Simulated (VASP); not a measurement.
A run of VASP 6.6.1:

Contents of INCAR:

```
  PREC = Accurate
  ENCUT = 560
  EDIFF = 1E-6
  ISMEAR = 0
  SIGMA = 0.1
  LREAL = F
  LASPH = T
  NELM = 120
  ALGO = Normal
  ISIF = 2
  LWAVE = F
  LCHARG = F
  GGA = PS
  NBANDS = 14
  GGA_COMPAT = F
```

Contents of KPOINTS:

```
regular mesh
0
Gamma
  6 6 6
```

The input POSCAR:

```
Ir
1.0
    0.0000000000      1.9150217760      1.9150217760
    1.9150217760      0.0000000000      1.9150217760
    1.9150217760      1.9150217760      0.0000000000
Ir
1
Direct
    0.0000000000      0.0000000000      0.0000000000
```

Potentials or basis: VASP PAW PBE potentials, release 64 (Ir_sv_GW).

Launch:

```sh
$ cat potpaw_PBE.64/Ir_sv_GW/POTCAR > POTCAR
$ mpirun -np 1 vasp_std > vasp.out
```

Hardware: 1 thread of Intel(R) Xeon(R) Platinum 8259CL CPU @ 2.50GHz (Skylake/Cascade Lake), with other jobs on the host.

How long does it take, and how much memory?

Wall time 5.5 s on 1 thread of Intel(R) Xeon(R) Platinum 8259CL CPU @ 2.50GHz (Skylake/Cascade Lake), with other jobs on the host, peak memory 0.14 GiB. Counts: scf iterations 11, k points 16.
